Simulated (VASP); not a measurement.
Set up this calculation in VASP 6.6.1, as the native input.

```yaml
Task: relaxation of cell and atoms
Functional: r2SCAN
Potentials_or_basis: VASP PAW PBE potentials, release 64 (Ga_d, N)
Cutoff: 600 eV
k_mesh: 10 × 10 × 10
Occupations: gaussian, width 0.02 eV
Spin: no spin polarisation
Dipole_correction: no
Further_INCAR_settings: ALGO = Normal; EDIFF = 1e-06; IBRION = 2; EDIFFG = -0.01; NSW = 80; ISIF = 3
```

GaN:

```
Ga N
1.0
     0.00000    3.17656    2.72649
     1.61771    0.00000    2.72649
     1.61771    3.17656    0.00000
Ga N
1 1
Cartesian
  1.6177 3.1766 0.0147
  1.6177 3.1766 3.6208
```

These files were run (other wordings do the same):

POSCAR

```
GaN
1.0
    0.0000000000      3.1765598033      2.7264902429
    1.6177140463      0.0000000000      2.7264902429
    1.6177140463      3.1765598033      0.0000000000
Ga N
1 1
Direct
    0.0026923608      0.0026923608      0.9973076392
    0.6640076292      0.6640076292      0.3359923708
```

INCAR.step1

```
SYSTEM = GaN
PREC = Accurate
ENCUT = 600
ISMEAR = 0
SIGMA = 0.02
LREAL = .False.
LASPH = .True.
NELM = 60
GGA = PE
ALGO = Normal
EDIFF = 1E-4
LWAVE = .True.
LCHARG = .False.
```

INCAR.step2

```
SYSTEM = GaN
PREC = Accurate
ENCUT = 600
EDIFF = 1E-6
ISMEAR = 0
SIGMA = 0.02
LREAL = .False.
LASPH = .True.
NELM = 60
ALGO = Normal
ISIF = 3
LWAVE = .False.
LCHARG = .False.
METAGGA = R2SCAN
LMIXTAU = .True.
IBRION = 2
NSW = 80
EDIFFG = -0.01
ISTART = 1
```

KPOINTS

```
Automatic mesh
0
Gamma
  10 10 10
  0 0 0
```

Potentials or basis: VASP PAW PBE potentials, release 64 (Ga_d, N).

Command:

```console
$ cat potpaw_PBE.64/Ga_d/POTCAR potpaw_PBE.64/N/POTCAR > POTCAR
$ cp INCAR.step1 INCAR
$ mpirun -np 1 vasp_std > vasp.out
$ cp INCAR.step2 INCAR
$ mpirun -np 1 vasp_std > vasp.out
```

It gave:

| Quantity | Value |
| --- | --- |
| Relaxed volume | 13.91 Å³/atom |
| Relaxed cell | a = 4.158 Å, b = 3.176 Å, c = 3.533 Å, α = 76.38°, β = 47.94°, γ = 55.67° |
| Space group after relaxing (to 0.05 Å) | Fmm2 (No. 42) |
| Energy gained by relaxing | 0.5 meV/atom |
| Ionic steps | 9 |
| Pressure after relaxing | 0.0 GPa |
| Band gap on the k mesh | 1.32 eV, indirect (least direct gap 2.05 eV) |

Caveat: the PAW data sets were made with another functional, which shifts forces and pressure a little.

It took 37 min on 1 thread of AMD EPYC 7R43 64-Core Processor (Zen 3), on a shared host, peak memory 0.21 GiB.
